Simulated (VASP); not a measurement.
# WC4 (P6/mmm) in VASP: further runs

The runs below take WC4 through relaxation of cell and atoms, single point, with PBE.

Program: VASP 6.6.1. These are calculated values, not measurements. Logs are shortened: lines on timing, memory, paths and dates and some standing lists are left out, and cuts for length are marked.

### 1 The cell of the first run

The structure is hexagonal, space group P6/mmm (No. 191). Conventional cell: a = 2.504 Å, b = 2.504 Å, c = 11.451 Å, α = 90.00°, β = 90.00°, γ = 120.00°. Within 3.3 Å of W (site symmetry 6/mmm) lie 6 W at 2.50 Å. C (site symmetry 3m) has 3 C at 1.45 Å within 1.9 Å.

### 2 Relaxation of cell and atoms, PBE

INCAR reads:

```
SYSTEM = WC4
ALGO = Normal
EDIFF = 1E-7
EDIFFG = -0.04
ENCUT = 600
GGA = PE
GGA_COMPAT = .False.
IBRION = 2
ISIF = 3
ISMEAR = 0
LASPH = .True.
LCHARG = .False.
LREAL = .False.
LWAVE = .False.
NELM = 120
NELMIN = 4
NSW = 90
PREC = Accurate
SIGMA = 0.1
```

KPOINTS reads:

```
k-points
0
Gamma
  6 6 2
  0 0 0
```

POSCAR reads:

```
WC4
1.0
    2.5035316742      0.0000000000      0.0000000000
   -1.2517658371      2.1681220290      0.0000000000
    0.0000000000      0.0000000000     11.4512876501
W C
1 4
Direct
    0.0000000000      0.0000000000      0.0000000000
    0.6666666667      0.3333333333      0.3489595430
    0.3333333333      0.6666666667      0.3489595430
    0.3333333333      0.6666666667      0.6510404570
    0.6666666667      0.3333333333      0.6510404570
```

Potentials or basis: VASP PAW PBE potentials, release 64 (W_sv, C).

Command:

```
cat potpaw_PBE.64/W_sv/POTCAR potpaw_PBE.64/C/POTCAR > POTCAR
mpirun -np 1 vasp_std > vasp.out
```

OUTCAR:

```text
SYSTEM = WC4
   EDIFF = 1E-7
   EDIFFG = -0.04
   ENCUT = 600
   GGA = PE
   IBRION = 2
   ISIF = 3
   ISMEAR = 0
   LASPH = .True.
   LREAL = .False.
   NELM = 120
   NELMIN = 4
   NSW = 90
   PREC = Accurate

 ion  position               nearest neighbor table
   1  0.000  0.000  0.000-
   2  0.667  0.333  0.349-   3 1.45   3 1.45   3 1.45
   3  0.333  0.667  0.349-   2 1.45   2 1.45   2 1.45
   4  0.333  0.667  0.651-   5 1.45   5 1.45   5 1.45
   5  0.667  0.333  0.651-   4 1.45   4 1.45   4 1.45

  LATTYP: Found a hexagonal cell.
 ALAT       =     2.5035316742
 C/A-ratio  =     4.5740534334

  Lattice vectors:

 A1 = (   2.5035316742,   0.0000000000,   0.0000000000)
 A2 = (  -1.2517658371,   2.1681220290,   0.0000000000)
 A3 = (   0.0000000000,   0.0000000000,  11.4512876501)

Analysis of symmetry for initial positions (statically):
=====================================================================
 Subroutine PRICEL returns:
 Original cell was already a primitive cell.

 Routine SETGRP: Setting up the symmetry group for a
 hexagonal supercell.

 Subroutine GETGRP returns: Found 24 space group operations
 (whereof 24 operations were pure point group operations)
 out of a pool of 24 trial point group operations.

The static configuration has the point symmetry D_6h.

Analysis of symmetry for dynamics (positions and initial velocities):
=====================================================================
 Subroutine PRICEL returns:
 Original cell was already a primitive cell.

 Routine SETGRP: Setting up the symmetry group for a
 hexagonal supercell.

 Subroutine GETGRP returns: Found 24 space group operations
 (whereof 24 operations were pure point group operations)
 out of a pool of 24 trial point group operations.

The dynamic configuration has the point symmetry D_6h.

 Subroutine INISYM returns: Found 24 space group operations
 (whereof 24 operations are pure point group operations),
 and found     1 'primitive' translations

----------------------------------------------------------------------------------------

                                     Primitive cell

  volume of cell :      62.1572

  direct lattice vectors                    reciprocal lattice vectors
     2.503531674  0.000000000  0.000000000     0.399435729  0.230614326  0.000000000
    -1.251765837  2.168122029  0.000000000     0.000000000  0.461228652  0.000000000
     0.000000000  0.000000000 11.451287650     0.000000000  0.000000000  0.087326424

  length of vectors
     2.503531674  2.503531674 11.451287650     0.461228652  0.461228652  0.087326424

  position of ions in fractional coordinates (direct lattice)
     0.000000000  0.000000000  0.000000000
     0.666666667  0.333333333  0.348959543
     0.333333333  0.666666667  0.348959543
     0.333333333  0.666666667  0.651040457
     0.666666667  0.333333333  0.651040457

  ion indices of the primitive-cell ions
   primitive index   ion index
                 1           1
                 2           2
                 3           3
                 4           4
                 5           5

----------------------------------------------------------------------------------------

 KPOINTS: k-points

Automatic generation of k-mesh.
 Grid dimensions read from file:
 generate k-points for:    6    6    2

 Generating k-lattice:

  Cartesian coordinates                     Fractional coordinates (reciprocal lattice)
     0.066572622  0.038435721  0.000000000     0.166666667  0.000000000  0.000000000
     0.000000000  0.076871442  0.000000000     0.000000000  0.166666667  0.000000000
     0.000000000  0.000000000  0.043663212     0.000000000  0.000000000  0.500000000

  Length of vectors
     0.076871442  0.076871442  0.043663212

  Shift w.r.t. Gamma in fractional coordinates (k-lattice)
     0.000000000  0.000000000  0.000000000

 Subroutine IBZKPT returns following result:
 ===========================================

 Found     14 irreducible k-points:

 Following reciprocal coordinates:
            Coordinates               Weight
  0.000000  0.000000  0.000000      1.000000
  0.166667  0.000000  0.000000      6.000000
  0.333333  0.000000  0.000000      6.000000
  0.500000  0.000000  0.000000      3.000000
  0.166667  0.166667  0.000000      6.000000
  0.333333  0.166667  0.000000     12.000000
  0.333333  0.333333  0.000000      2.000000
  0.000000  0.000000  0.500000      1.000000
  0.166667  0.000000  0.500000      6.000000
  0.333333  0.000000  0.500000      6.000000
  0.500000  0.000000  0.500000      3.000000
  0.166667  0.166667  0.500000      6.000000
  0.333333  0.166667  0.500000     12.000000
  0.333333  0.333333  0.500000      2.000000
   k-points           NKPTS =     14   k-points in BZ     NKDIM =     14   number of bands    NBANDS=     19
   number of dos      NEDOS =    301   number of ions     NIONS =      5
   total plane-waves  NPLWV =  38400
   dimension x,y,z NGX =    20 NGY =   20 NGZ =   96
   dimension x,y,z NGXF=    40 NGYF=   40 NGZF=  192
   ions per type =               1   4
   NGX,Y,Z   is equivalent  to a cutoff of  13.28, 13.28, 13.94 a.u.
   NGXF,Y,Z  is equivalent  to a cutoff of  26.56, 26.56, 27.87 a.u.
 SYSTEM =  WC4
   PREC   = accura    normal or accurate (medium, high low for compatibility)
   ISTART =      0    job   : 0-new  1-cont  2-samecut
   ICHARG =      2    charge: 1-file 2-atom 10-const
   ISPIN  =      1    spin polarized calculation?
   LNONCOLLINEAR =      F non collinear calculations
   LSORBIT =      F    spin-orbit coupling
   LASPH  =      T    aspherical Exc in radial PAW
   ENCUT  =  600.0 eV  44.10 Ry    6.64 a.u.   5.00  5.00 22.87*2*pi/ulx,y,z
   NELM   =    120;   NELMIN=  4; NELMDL= -5     # of ELM steps
   EDIFF  = 0.1E-06   stopping-criterion for ELM
   LREAL  =      F    real-space projection
   EDIFFG = -.4E-01   stopping-criterion for IOM
   NSW    =     90    number of steps for IOM
   IBRION =      2    ionic relax: 0-MD 1-quasi-New 2-CG
   NFREE  =      1    steps in history (QN), initial steepest desc. (CG)
   ISIF   =      3    stress and relaxation
   ISYM   =      2    0-nonsym 1-usesym 2-fastsym
   POTIM  = 0.5000    time-step for ionic-motion
   TEBEG  =    0.0;   TEEND  =   0.0 temperature during run
   PSTRESS=    0.0 pullay stress
   NELECT =      30.0000    total number of electrons
   NUPDOWN=      -1.0000    fix difference up-down
   EMIN   =  10.00;   EMAX   =-10.00  energy-range for DOS
   EFERMI =   0.00;   METHOD = LEGACY
   ISMEAR =     0;   SIGMA  =   0.10  broadening in eV -4-tet -1-fermi 0-gaus
   EFERMI_NEDOS =   21; number of points for ismear=-14 and -15
   IALGO  =     38    algorithm
   IMIX   =      4    mixing-type and parameters
     AMIX     =   0.40;   BMIX     =  1.00
     AMIX_MAG =   1.60;   BMIX_MAG =  1.00
  volume/ion in A,a.u.               =      12.43        83.89
  Fermi-wavevector in a.u.,A,eV,Ry     =   1.284157  2.426705 22.436821  1.649060
  Thomas-Fermi vector in A             =   2.416368
   LORBIT       =      0    0 simple, 1 ext, 2 COOP (PROOUT), +10 PAW based schemes
   GGA     = PE    functional components
   LHFCALC =     F    Hartree Fock is set to
   AEXX    =    0.0000 exact exchange contribution
   IVDW    =     0    specifies the selected vdW correction
   LEPSILON=     F    determine dielectric tensor
   LRPA    =     F    only Hartree local field effects (RPA)
 conjugate gradient relaxation of ions
 non-spin polarized calculation
 Gauss-broadening in eV      SIGMA  =   0.10
  energy-cutoff  :      600.00
  volume of cell :       62.16
 maximum number of plane-waves:      2133
 NGX is ok and might be reduce to    20

--------------------------------------- Ionic step        1  -------------------------------------------

 number of electron      29.9999998 magnetization

 Free energy of the ion-electron system (eV)
  ---------------------------------------------------
  ext. energy  EPLUGINS =         0.00000000
  ---------------------------------------------------
  free energy    TOTEN  =       -46.77058741 eV

  energy without entropy =      -46.76661646  energy(sigma->0) =      -46.76860194

------------------------ aborting loop because EDIFF is reached ----------------------------------------

  FORCE on cell =-STRESS in cart. coord.  units (eV):
  Direction    XX          YY          ZZ          XY          YZ          ZX
  --------------------------------------------------------------------------------------
  -------------------------------------------------------------------------------------
  Total        0.3690802      0.3690802      0.8480375      0.0000000      0.0000000     -0.0000000
  in kB        9.5134969      9.5134969     21.8592112      0.0000000      0.0000000     -0.0000000
  external PRESSURE =      13.6287350 kB  Pullay stress =       0.0000000 kB
[... 141 lines left out ...]
  energy  without entropy=      -46.7738588079  energy(sigma->0) =      -46.77594807

--------------------------------------- Ionic step        5  -------------------------------------------

 number of electron      30.0000001 magnetization

 E-fermi :   4.4226     XC(G=0): -10.0514

 val. band max:        4.3688110886   @ k =   0.0000   0.0000   0.5000
 cond. band min:       4.4696537999   @ k =   0.0000   0.0000   0.0000
 fundamental gap:      0.1008427113
 Fermi energy:         4.4226258025

 k-point     1 :       0.0000    0.0000    0.0000
  band No.  band energies     occupation
      1     -69.9971      2.00000
      2     -34.2804      2.00000
      3     -32.8732      2.00000
      4     -32.8732      2.00000
      5     -14.5588      2.00000
      6     -14.4551      2.00000
[... 11 lines left out ...]
     18       8.8763      0.00000
     19       8.8763      0.00000
[... 359 lines left out ...]
  energy  without entropy=      -46.7933161416  energy(sigma->0) =      -46.79579913

--------------------------------------- Ionic step        7  -------------------------------------------

 number of electron      30.0000001 magnetization

 Free energy of the ion-electron system (eV)
  ---------------------------------------------------
  ext. energy  EPLUGINS =         0.00000000
  ---------------------------------------------------
  free energy    TOTEN  =       -46.81183677 eV

  energy without entropy =      -46.80648818  energy(sigma->0) =      -46.80916248

 E-fermi :   3.9051     XC(G=0):  -9.6447

 val. band max:        3.8887645707   @ k =   0.0000   0.0000   0.0000
 cond. band min:       4.1838981110   @ k =   0.3333   0.3333   0.5000
 fundamental gap:      0.2951335403
 Fermi energy:         3.9050753754

 k-point     1 :       0.0000    0.0000    0.0000
  band No.  band energies     occupation
      1     -70.4784      2.00000
      2     -34.7586      2.00000
      3     -33.3308      2.00000
      4     -33.3308      2.00000
      5     -15.1788      2.00000
      6     -15.1163      2.00000
[... 11 lines left out ...]
     18       8.4460      0.00000
     19       8.4460      0.00000
[... 316 lines left out ...]
  FREE ENERGIE OF THE ION-ELECTRON SYSTEM (eV)
  ---------------------------------------------------
  free  energy   TOTEN  =       -46.8118367748 eV

  energy  without entropy=      -46.8064881789  energy(sigma->0) =      -46.80916248

 reached required accuracy - stopping structural energy minimisation
```

It took 83 s on 1 thread of Intel Xeon (Emerald Rapids), shared host; peak memory 0.21 GiB.

Results:

```
Free energy                           : -46.8118 eV
Relaxed volume                        : 13.55 Å³/atom
Relaxed cell                          : a = 2.505 Å, b = 2.505 Å, c = 12.465 Å, α = 90.00°, β = 90.00°, γ = 120.00°
Space group after relaxing (to 0.1 Å) : P6/mmm (No. 191)
Energy gained by relaxing             : 8.2 meV/atom
Ionic steps                           : 7
Pressure after relaxing               : 0.4 GPa
Largest force after relaxing          : 0.012 eV/Å
Band gap on the k mesh                : zero (bands 15 and 16 overlap by 2.14 eV)
```

Forces in eV/Å, atoms in the order of the input:
```
W    0.000  0.000  0.000
C    0.000  0.000  0.012
C    0.000  0.000  0.012
C    0.000  0.000 -0.012
C    0.000  0.000 -0.012
```

Step by step:
```
step  energy change (eV)  largest force (eV/Å)  pressure (GPa)  volume (Å³)
   1              0.0000                0.0141            1.36        62.16
   2             -0.0045                0.0139           -0.96        63.11
   3             -0.0045                0.0139           -0.85        63.06
   4             -0.0074                0.0139           -0.80        63.28
   5             -0.0154                0.0138           -0.65        63.92
   6             -0.0277                0.0134           -0.33        65.20
   7             -0.0412                0.0118            0.38        67.75
```

Final structure:
```cif
data_structure
_symmetry_space_group_name_H-M 'P 1'
_symmetry_Int_Tables_number 1
_cell_length_a 2.5052
_cell_length_b 2.5052
_cell_length_c 12.4647
_cell_angle_alpha 90.000
_cell_angle_beta 90.000
_cell_angle_gamma 120.000
_cell_volume 67.75
loop_
_atom_site_label
_atom_site_type_symbol
_atom_site_fract_x
_atom_site_fract_y
_atom_site_fract_z
_atom_site_occupancy
W1 W 0.00000 0.00000 0.00000 1
C1 C 0.66667 0.33333 0.34959 1
C2 C 0.33333 0.66667 0.34959 1
C3 C 0.33333 0.66667 0.65041 1
C4 C 0.66667 0.33333 0.65041 1
```

Caveat: the k points lie up to 0.48 Å⁻¹ apart in the final cell, too coarse for converged energies and pressures of a metal; spin-orbit coupling is left out, which moves the levels of the heavy elements.

### 3 Single point, PBE

This run uses another cell than the first one, of 14.04 Å³/atom.

INCAR reads:

```
SYSTEM = WC4
PREC = Accurate ; ENCUT = 600
EDIFF = 1E-6 ; ISMEAR = 0
SIGMA = 0.1 ; LREAL = .False.
LASPH = .True. ; NELM = 120
ALGO = Normal ; ISIF = 2
LWAVE = .False. ; LCHARG = .False.
GGA = PE ; NBANDS = 23
GGA_COMPAT = .False.
```

KPOINTS reads:

```
Automatic mesh
0
Gamma
  6 6 2
  0 0 0
```

POSCAR reads:

```
WC4
1.0
    2.5041891783      0.0000000000      0.0000000000
   -1.2520945891      2.1686914443      0.0000000000
    0.0000000000      0.0000000000     12.9285523463
W C
1 4
Direct
    0.0000000000      0.0000000000      0.0000000000
    0.6666666667      0.3333333333      0.3561527783
    0.3333333333      0.6666666667      0.3561527783
    0.3333333333      0.6666666667      0.6438472217
    0.6666666667      0.3333333333      0.6438472217
```

Potentials or basis: VASP PAW PBE potentials, release 64 (W_sv, C).

Command:

```
cat potpaw_PBE.64/W_sv/POTCAR potpaw_PBE.64/C/POTCAR > POTCAR
mpirun -np 1 vasp_std > vasp.out
```

Wall time 30 s (1 thread of Intel Xeon 8481C, shared host); peak memory 0.2 GiB.

Results (log left out):

* Free energy: -46.8250 eV
* Pressure: 0.5 GPa
* Band gap on the k mesh: zero (bands 15 and 16 overlap by 2.18 eV)

Stress tensor (GPa, compression positive):
```
0.66 0.00 0.00
0.00 0.66 0.00
0.00 0.00 0.05
```

Levels at points of the mesh, in eV from the Fermi level:
```
           k point  band 14  band 15  band 16  band 17  band 18  band 19
(0.00, 0.00, 0.00)    -2.70    -0.86    -0.86    -0.02     4.58     4.58
(0.50, 0.00, 0.00)    -1.95     1.10     1.57     2.03     2.70     4.06
(0.00, 0.00, 0.50)    -2.69    -0.86    -0.86    -0.06     4.58     4.58
(0.50, 0.00, 0.50)    -1.96     1.13     1.51     2.07     2.70     4.07
```

Caveat: the k points lie up to 0.48 Å⁻¹ apart, too coarse for converged energies and pressures of a metal; spin-orbit coupling is left out, which moves the levels of the heavy elements.

The gap in the log of VASP goes by the Fermi energy; the results here count the filled bands.